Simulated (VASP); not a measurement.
Set up this calculation in VASP 6.6.1, as the native input.

| Property | Result |
| --- | --- |
| Task | single point |
| Functional | PBE |
| Potentials or basis | VASP PAW PBE potentials, release 64 (Hf_pv, Cl) |
| Cutoff | 500 eV |
| k mesh | 4 × 4 × 2 |
| Occupations | gaussian, width 0.2 eV |
| Spin | no spin polarisation |
| Dipole correction | no |
| Further INCAR settings | ALGO = Normal; EDIFF = 1e-06; NBANDS = 41 |

The structure of Hf5Cl2 lies in POSCAR:

```
Hf5Cl2
1.0
    4.9166275236      0.0000000032      0.0000000000
   -2.4583137646      4.2579243348      0.0000000000
    0.0000000000      0.0000000000      9.5998917909
Hf Cl
5 2
Direct
    0.3333333333      0.6666666667      0.1505811109
    0.6666666667      0.3333333333      0.1505811109
    0.6666666667      0.3333333333      0.8494188891
    0.3333333333      0.6666666667      0.8494188891
    0.0000000000      0.0000000000      0.0000000000
    0.0000000000      0.0000000000      0.3037859368
    0.0000000000      0.0000000000      0.6962140632
```

The cell was generated, and may not be a known phase.

One way to write it, as run:

INCAR

```
SYSTEM = Hf5Cl2
  ALGO = Normal
  EDIFF = 1E-6
  ENCUT = 500
  GGA = PE
  GGA_COMPAT = .FALSE.
  ISIF = 2
  ISMEAR = 0
  LASPH = .TRUE.
  LCHARG = .FALSE.
  LREAL = .FALSE.
  LWAVE = .FALSE.
  NBANDS = 41
  NELM = 120
  PREC = Accurate
  SIGMA = 0.2
```

KPOINTS

```
k-points
0
G
  4 4 2
  0 0 0
```

Potentials or basis: VASP PAW PBE potentials, release 64 (Hf_pv, Cl).

Command:

```bash
$ cat potpaw_PBE.64/Hf_pv/POTCAR potpaw_PBE.64/Cl/POTCAR > POTCAR
$ mpirun -np 1 vasp_std > vasp.out
```

It gave:

| Item | Value |
| --- | --- |
| Pressure | 0.0 GPa |
| Largest force | 0.017 eV/Å |
| Band gap on the k mesh | zero (bands 32 and 33 overlap by 0.11 eV) |

Caveat: the k points lie up to 0.37 Å⁻¹ apart; spin-orbit coupling is left out, which moves the levels of the heavy elements; this functional lacks dispersion, which binds layers or chains, so the pressure and a relaxed spacing across them are unreliable.

Run time: 100 s on 1 thread of Intel(R) Xeon(R) Processor (Emerald Rapids), on a shared host, peak memory 0.3 GiB.
